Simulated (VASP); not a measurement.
# CmTe2 (P-3m1) in VASP: notebook

CmTe2 is run at these levels: PBE+U; tasks: single point.

Everything below comes from runs of VASP 6.6.1. Logs are shortened: lines on timing, memory, paths and dates and some standing lists are left out, and cuts for length are marked.

## 1. The cell of the first run

Symmetry: P-3m1, No. 164, trigonal system. Conventional cell: a = 4.365 Å, b = 4.365 Å, c = 6.787 Å, α = 90.00°, β = 90.00°, γ = 120.00°. Cm (site symmetry -3m) has 6 Te at 3.11 Å within 4.1 Å. Within 4.1 Å of Te (site symmetry 3m) lie 3 Cm at 3.11 Å and 3 Te at 4.03 Å.

## 2. Single point, PBE+U, non-collinear spin, typed start, spin-orbit coupling

Contents of INCAR:

```
ALGO = Normal ; EDIFF = 1E-6
ENCUT = 500 ; GGA = PE
GGA_COMPAT = False ; ISIF = 2
ISMEAR = 0 ; LASPH = True
LCHARG = False ; LDAU = True
LDAUJ = 0 0 ; LDAUL = 3 -1
LDAUPRINT = 1 ; LDAUTYPE = 2
LDAUU = 4 0 ; LMAXMIX = 6
LORBIT = 11 ; LORBMOM = True
LREAL = False ; LSORBIT = True
LWAVE = False ; MAGMOM = 0 0 0.5 0 0 0 0 0 0
NBANDS = 43 ; NELM = 200
PREC = Accurate ; SIGMA = 0.05
```

Contents of KPOINTS:

```
k-points
0
Gamma
  4 4 2
```

Contents of POSCAR:

```
CmTe2
1.0
    4.3650775426      0.0000000000      0.0000000000
   -2.1825387713      3.7802680413      0.0000000000
    0.0000000000      0.0000000000      6.7874862778
Cm Te
1 2
Direct
    0.0000000000      0.0000000000      0.0000000000
    0.3333333333      0.6666666667      0.2683780035
    0.6666666667      0.3333333333      0.7316219965
```

Potentials or basis: VASP PAW PBE potentials, release 64 (Cm, Te).

Command:

```sh
cat potpaw_PBE.64/Cm/POTCAR potpaw_PBE.64/Te/POTCAR > POTCAR
mpirun -np 1 vasp_ncl > vasp.out
```

OUTCAR:

```text
EDIFF = 1E-6
   ENCUT = 500
   GGA = PE
   ISIF = 2
   ISMEAR = 0
   LASPH = True
   LORBIT = 11
   LREAL = False
   LSORBIT = True
   NELM = 200
   PREC = Accurate

 ion  position               nearest neighbor table
   1  0.000  0.000  0.000-   2 3.11   3 3.11   2 3.11   3 3.11   3 3.11   2 3.11
   2  0.333  0.667  0.268-   1 3.11   1 3.11   1 3.11
   3  0.667  0.333  0.732-   1 3.11   1 3.11   1 3.11

  LATTYP: Found a hexagonal cell.
 ALAT       =     4.3650775426
 C/A-ratio  =     1.5549520510

  Lattice vectors:

 A1 = (   4.3650775426,   0.0000000000,   0.0000000000)
 A2 = (  -2.1825387713,   3.7802680413,   0.0000000000)
 A3 = (   0.0000000000,   0.0000000000,   6.7874862778)

Analysis of symmetry for initial positions (statically):
=====================================================================
 Subroutine PRICEL returns:
 Original cell was already a primitive cell.

 Routine SETGRP: Setting up the symmetry group for a
 hexagonal supercell.

 Subroutine GETGRP returns: Found 12 space group operations
 (whereof 12 operations were pure point group operations)
 out of a pool of 24 trial point group operations.

The static configuration has the point symmetry D_3d.

Analysis of symmetry for dynamics (positions and initial velocities):
=====================================================================
 Subroutine PRICEL returns:
 Original cell was already a primitive cell.

 Routine SETGRP: Setting up the symmetry group for a
 hexagonal supercell.

 Subroutine GETGRP returns: Found 12 space group operations
 (whereof 12 operations were pure point group operations)
 out of a pool of 24 trial point group operations.

The dynamic configuration has the point symmetry D_3d.

Analysis of structural, dynamic, and magnetic symmetry:
=====================================================================
 Subroutine PRICEL returns:
 Original cell was already a primitive cell.

 Routine SETGRP: Setting up the symmetry group for a
 hexagonal supercell.

 Subroutine GETGRP returns: Found  6 space group operations
 (whereof  6 operations were pure point group operations)
 out of a pool of 24 trial point group operations.

The overall configuration has the point symmetry S_6 .

 Subroutine INISYM returns: Found  6 space group operations
 (whereof  6 operations are pure point group operations),
 and found     1 'primitive' translations

----------------------------------------------------------------------------------------

                                     Primitive cell

  volume of cell :     112.0014

  direct lattice vectors                    reciprocal lattice vectors
     4.365077543  0.000000000  0.000000000     0.229091005  0.132265753  0.000000000
    -2.182538771  3.780268041  0.000000000     0.000000000  0.264531507  0.000000000
     0.000000000  0.000000000  6.787486278     0.000000000  0.000000000  0.147329948

  length of vectors
     4.365077543  4.365077543  6.787486278     0.264531507  0.264531507  0.147329948

  position of ions in fractional coordinates (direct lattice)
     0.000000000  0.000000000  0.000000000
[... 170 lines left out ...]
  o =  0.9882  v = -0.0000  0.0620 -0.1980  0.0000  0.0983 -0.1274  0.0000  0.0000  0.3578  0.0410 -0.0000  0.5489  0.0108 -0.0000      0.0000  0.1274  0.0983 -0.0000  0.1980  0.0620 -0.0000 -0.0000  0.0108 -0.5489  0.0000  0.0410 -0.3578 -0.0000

 number of electron      30.0000001 magnetization       0.0000000     -0.0000000     -0.1726385

 Free energy of the ion-electron system (eV)
  ---------------------------------------------------
  ext. energy  EPLUGINS =         0.00000000
  ---------------------------------------------------
  free energy    TOTEN  =       -27.46377024 eV

  energy without entropy =      -27.46071346  energy(sigma->0) =      -27.46224185

 E-fermi :   4.8599     XC(G=0):  -8.9683

 val. band max:        4.8479584429   @ k =   0.2500  -0.0000   0.5000
 cond. band min:       4.9296374936   @ k =   0.2500  -0.0000   0.5000
 fundamental gap:      0.0816790508
 Fermi energy:         4.8598984501

 k-point     1 :       0.0000    0.0000    0.0000
  band No.  band energies     occupation
      1     -45.2129      1.00000
      2     -45.1795      1.00000
      3     -22.4477      1.00000
      4     -22.4321      1.00000
      5     -12.9799      1.00000
      6     -12.7916      1.00000
[... 349 lines left out ...]
     41       8.0168      0.00000
     42       8.0593      0.00000
 [bands above 42 left out]

------------------------ aborting loop because EDIFF is reached ----------------------------------------

  FORCE on cell =-STRESS in cart. coord.  units (eV):
  Direction    XX          YY          ZZ          XY          YZ          ZX
  --------------------------------------------------------------------------------------
  -------------------------------------------------------------------------------------
  Total       -0.4949113     -0.4949113     -0.0377815     -0.0001626      0.0000000      0.0000000
  in kB       -7.0796927     -7.0796927     -0.5404638     -0.0023259      0.0000000      0.0000000
  external PRESSURE =      -4.8999497 kB  Pullay stress =       0.0000000 kB

 VOLUME and BASIS-vectors are now :
 -----------------------------------------------------------------------------
  energy-cutoff  :      500.00
  volume of cell :      112.00
      direct lattice vectors                 reciprocal lattice vectors
     4.365077543  0.000000000  0.000000000     0.229091005  0.132265753  0.000000000
    -2.182538771  3.780268041  0.000000000     0.000000000  0.264531507  0.000000000
     0.000000000  0.000000000  6.787486278     0.000000000  0.000000000  0.147329948

 POSITION                                       TOTAL-FORCE (eV/Angst)
 -----------------------------------------------------------------------------------
      0.00000      0.00000      0.00000        -0.000000      0.000000      0.000000
     -0.00000      2.52018      1.82161         0.000000     -0.000000     -0.125936
      2.18254      1.26009      4.96587        -0.000000      0.000000      0.125936
 -----------------------------------------------------------------------------------
    total drift:                               -0.000000     -0.000000     -0.000000

  FREE ENERGIE OF THE ION-ELECTRON SYSTEM (eV)
  ---------------------------------------------------
  free  energy   TOTEN  =       -27.4637702395 eV

  energy  without entropy=      -27.4607134618  energy(sigma->0) =      -27.46224185

 orbital moment (x)

 # of ion     p       d       f       tot
 ------------------------------------------------
  1        -0.000  -0.000   0.000   0.000
  2        -0.000  -0.000   0.000  -0.000
  3         0.000  -0.000   0.000  -0.000
 ------------------------------------------------
           -0.000  -0.000   0.000   0.000

 orbital moment (y)

 # of ion     p       d       f       tot
 ------------------------------------------------
  1        -0.000   0.000  -0.000  -0.000
  2        -0.000  -0.000   0.000  -0.000
  3        -0.000  -0.000   0.000  -0.000
 ------------------------------------------------
           -0.000   0.000  -0.000  -0.000

 orbital moment (z)

 # of ion     p       d       f       tot
 ------------------------------------------------
  1         0.001   0.002  -0.071  -0.068
  2        -0.007   0.000   0.000  -0.007
  3        -0.007   0.000   0.000  -0.007
 ------------------------------------------------
           -0.013   0.002  -0.071  -0.082

 Spin-Orbit-Coupling matrix elements

 Ion:    1  E_soc:    -10.9632157
 l=   1
     0.0000000    -1.1222166    -1.1196767
    -1.1222166     0.0000000    -1.1222166
    -1.1196767    -1.1222166     0.0000000
 l=   2
     0.0000000    -0.0031500     0.0000000    -0.0031500    -0.0110745
    -0.0031500     0.0000000    -0.0075217    -0.0043494    -0.0031500
     0.0000000    -0.0075217     0.0000000    -0.0075217     0.0000000
    -0.0031500    -0.0043494    -0.0075217     0.0000000    -0.0031500
    -0.0110745    -0.0031500     0.0000000    -0.0031500     0.0000000
 l=   3
     0.0000000    -0.0719976     0.0000000     0.0000000     0.0000000    -0.0719976    -0.5406949
    -0.0719976     0.0000000    -0.0744212     0.0000000    -0.0744212    -0.2869633    -0.0733716
     0.0000000    -0.0744212     0.0000000    -0.3337342     0.0091189    -0.0744212     0.0000000
     0.0000000     0.0000000    -0.3337342     0.0000000    -0.3337342     0.0000000     0.0000000
[... 29 lines left out ...]
 l=   2
     0.0000000     0.0000116     0.0000000     0.0000116     0.0000471
     0.0000116     0.0000000     0.0000191     0.0000341     0.0000116
     0.0000000     0.0000191     0.0000000     0.0000191     0.0000000
     0.0000116     0.0000341     0.0000191     0.0000000     0.0000116
     0.0000471     0.0000116     0.0000000     0.0000116     0.0000000
 l=   3
     0.0000000     0.0000000     0.0000000     0.0000000     0.0000000     0.0000000     0.0000000
     0.0000000     0.0000000     0.0000000     0.0000000     0.0000000     0.0000000     0.0000000
     0.0000000     0.0000000     0.0000000     0.0000000     0.0000000     0.0000000     0.0000000
     0.0000000     0.0000000     0.0000000     0.0000000     0.0000000     0.0000000     0.0000000
     0.0000000     0.0000000     0.0000000     0.0000000     0.0000000     0.0000000     0.0000000
     0.0000000     0.0000000     0.0000000     0.0000000     0.0000000     0.0000000     0.0000000
     0.0000000     0.0000000     0.0000000     0.0000000     0.0000000     0.0000000     0.0000000

 total charge

# of ion       s       p       d       f       tot
--------------------------------------------------
    1        2.161   7.135   0.699   7.007  17.002
    2        1.377   2.001   0.017   0.000   3.395
    3        1.377   2.001   0.017   0.000   3.395
--------------------------------------------------
tot          4.914  11.137   0.734   7.007  23.792

 magnetization (x)

# of ion       s       p       d       f       tot
--------------------------------------------------
    1        0.000   0.000   0.000   0.000   0.000
    2        0.000   0.000  -0.000   0.000  -0.000
    3        0.000  -0.000  -0.000   0.000  -0.000
--------------------------------------------------
tot          0.000  -0.000   0.000   0.000   0.000

 magnetization (y)

# of ion       s       p       d       f       tot
--------------------------------------------------
    1        0.000  -0.000  -0.000   0.000  -0.000
    2        0.000  -0.000  -0.000   0.000  -0.000
    3        0.000  -0.000  -0.000   0.000  -0.000
--------------------------------------------------
tot          0.000  -0.000  -0.000   0.000  -0.000

 magnetization (z)

# of ion       s       p       d       f       tot
--------------------------------------------------
    1        0.000  -0.003  -0.002  -0.095  -0.100
    2       -0.001  -0.026   0.000   0.000  -0.027
    3       -0.001  -0.026   0.000   0.000  -0.027
--------------------------------------------------
tot         -0.001  -0.056  -0.002  -0.095  -0.153
```

It took 53 min on 1 thread of Intel Xeon 8259CL, shared host; peak memory 0.5 GiB.

What came out:

* Free energy: -27.4638 eV
* Pressure: -0.5 GPa
* Largest force: 0.126 eV/Å
* Net moment: 0.17 μB per cell
* Valence electrons inside the program's atomic spheres: Cm 17.00; Te 3.40

Forces in eV/Å, atoms in the order of the input:
```
Cm   0.000  0.000  0.000
Te   0.000  0.000 -0.126
Te   0.000  0.000  0.126
```

Moments on the atoms (μB; x, y, z):
```
Cm   0.00  0.00 -0.10
Te   0.00  0.00 -0.03
Te   0.00  0.00 -0.03
```

Caveat: the k points lie up to 0.46 Å⁻¹ apart; the magnetic or orbital state may not be the lowest; a moment this small can come from the mesh or the smearing; this functional lacks dispersion, which binds layers or chains, so the pressure and a relaxed spacing across them are unreliable; the U is typed as a test and isn't derived for this compound. The state reached can hang on the start; a lower one may exist.

## 3. Single point, PBE+U, collinear spin

This run uses another cell than the first one, of 49.95 Å³/atom.

Contents of INCAR:

```
SYSTEM = CmTe2
PREC = Accurate
ENCUT = 500
EDIFF = 1E-6
ISMEAR = 0
SIGMA = 0.05
LREAL = .False.
LASPH = .True.
NELM = 200
ALGO = Normal
ISIF = 2
LWAVE = .False.
LCHARG = .False.
ISPIN = 2
MAGMOM = 6 0 0
LORBIT = 11
LMAXMIX = 6
LDAU = .True.
LDAUTYPE = 2
LDAUL = 3 -1
LDAUU = 4 0
LDAUJ = 0 0
LDAUPRINT = 1
GGA = PE
NBANDS = 26
GGA_COMPAT = .False.
```

Contents of KPOINTS:

```
Automatic mesh
0
Gamma
  6 6 4
  0 0 0
```

Contents of POSCAR:

```
CmTe2
1.0
    4.7513782777      0.0000000000      0.0000000000
   -2.3756891389      4.1148142915      0.0000000000
    0.0000000000      0.0000000000      7.6649592971
Cm Te
1 2
Direct
    0.0000000000      0.0000000000      0.0000000000
    0.3333333333      0.6666666667      0.2520000000
    0.6666666667      0.3333333333      0.7480000000
```

Potentials or basis: VASP PAW PBE potentials, release 64 (Cm, Te).

Command:

```sh
cat potpaw_PBE.64/Cm/POTCAR potpaw_PBE.64/Te/POTCAR > POTCAR
mpirun -np 1 vasp_std > vasp.out
```

Wall time 30 min (1 thread of Intel Xeon 8259CL, shared host); peak memory 0.4 GiB.

The run converged. Its results:

* Free energy: -21.3611 eV
* Pressure: -5.2 GPa
* Largest force: 1.104 eV/Å
* Net moment: -0.69 μB per cell
* Site moments: Cm -0.98; Te +0.09 μB
* Valence electrons inside the program's atomic spheres: Cm 15.87; Te 3.33

Forces on the atoms (eV/Å):
```
Cm   0.000  0.000  0.000
Te   0.000  0.000 -1.104
Te   0.000  0.000  1.104
```

Stress tensor (GPa, compression positive):
```
-5.24  0.00  0.00
 0.00 -5.24  0.00
 0.00  0.00 -5.09
```

Levels at points of the mesh, in eV from the Fermi level:
Spin up:
| k point | band 11 | band 12 | band 13 | band 14 | band 15 | band 16 | band 17 | band 18 | band 19 | band 20 |
| --- | --- | --- | --- | --- | --- | --- | --- | --- | --- | --- |
| (0.00, 0.00, 0.00) | -0.75 | -0.75 | 0.20 | 0.33 | 0.33 | 1.79 | 1.96 | 1.96 | 2.33 | 2.87 |
| (0.50, 0.00, 0.00) | -1.12 | -0.84 | -0.78 | -0.65 | -0.24 | 1.82 | 1.82 | 1.90 | 2.04 | 2.29 |
| (0.00, 0.00, 0.50) | -0.74 | -0.70 | -0.70 | 0.24 | 0.24 | 1.79 | 1.95 | 1.95 | 2.21 | 2.90 |
| (0.50, 0.00, 0.50) | -1.48 | -0.78 | -0.77 | -0.22 | -0.06 | 1.82 | 1.82 | 1.91 | 2.05 | 2.34 |
Spin down:
| k point | band 11 | band 12 | band 13 | band 14 | band 15 | band 16 | band 17 | band 18 | band 19 | band 20 |
| --- | --- | --- | --- | --- | --- | --- | --- | --- | --- | --- |
| (0.00, 0.00, 0.00) | -2.30 | -0.69 | -0.69 | 0.32 | 0.32 | 0.68 | 1.54 | 1.75 | 1.75 | 2.77 |
| (0.50, 0.00, 0.00) | -2.29 | -1.05 | -0.73 | -0.61 | -0.54 | -0.35 | 1.42 | 1.44 | 1.67 | 2.14 |
| (0.00, 0.00, 0.50) | -1.79 | -0.64 | -0.64 | -0.37 | 0.25 | 0.25 | 1.54 | 1.72 | 1.72 | 2.81 |
| (0.50, 0.00, 0.50) | -2.34 | -1.41 | -0.74 | -0.67 | -0.19 | 0.04 | 1.42 | 1.44 | 1.70 | 2.19 |

Eigenvalues of the final occupation matrices:
| site | spin | trace | eigenvalues |
| --- | --- | --- | --- |
| site 1 f | 1 | 3.02 | 0.00 0.01 0.01 0.02 0.99 0.99 0.99 |
| site 1 f | 2 | 4.01 | 0.01 0.02 0.02 0.99 0.99 0.99 0.99 |

Caveat: the magnetic or orbital state may not be the lowest; the cell stands under tension; spin-orbit coupling is left out, which moves the levels of the heavy elements; this functional lacks dispersion, which binds layers or chains, so the pressure and a relaxed spacing across them are unreliable; the U is typed as a test and isn't derived for this compound; forces of over 1 eV/Å act on the atoms, so gaps and moduli don't describe the material at rest.
